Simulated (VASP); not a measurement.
Input of a VASP 6.6.1 run:

File INCAR:

```
SYSTEM = TaAs
ALGO = Normal
EDIFF = 1E-7
ENCUT = 520
GGA = PE
ISIF = 2
ISMEAR = -1
LASPH = .TRUE.
LCHARG = .FALSE.
LREAL = .FALSE.
LWAVE = .FALSE.
NBANDS = 24
NELM = 60
PREC = Accurate
SIGMA = 0.05
```

KPOINTS

```
k-points
0
G
  9 9 9
  0 0 0
```

The input POSCAR:

```
TaAs
1.0
   -1.7218133622      1.7218133622      5.8679415361
    1.7218133622     -1.7218133622      5.8679415361
    1.7218133622      1.7218133622     -5.8679415361
Ta As
2 2
Direct
    0.5000468418      0.5000468418      0.0000000000
    0.2500468418      0.7500468418      0.5000000000
    0.0825525782      0.0825525782      0.0000000000
    0.8325525782      0.3325525782      0.5000000000
```

Potentials or basis: VASP PAW PBE potentials, release 64 (Ta_pv, As).

Command:

```console
$ cat potpaw_PBE.64/Ta_pv/POTCAR potpaw_PBE.64/As/POTCAR > POTCAR
$ mpirun -np 1 vasp_std > vasp.out
```

Estimate the pressure.

2.6 GPa.

What does it give for the band gap on the k mesh?

0.01 eV (least direct gap 0.04 eV).

Stress tensor (GPa, compression positive):
```
2.99 0.00 0.00
0.00 2.99 0.00
0.00 0.00 1.89
```

Caveat: the smearing spreads over this small gap; spin-orbit coupling is left out, which moves the levels of the heavy elements. A k mesh can miss the band edges.

Time and hardware: the PBE single point behind this (4 atoms in its input) took 5.1 min of wall time on one MPI rank of Intel Xeon 6975P-C (Granite Rapids). The host was shared with other jobs, which can slow a run.
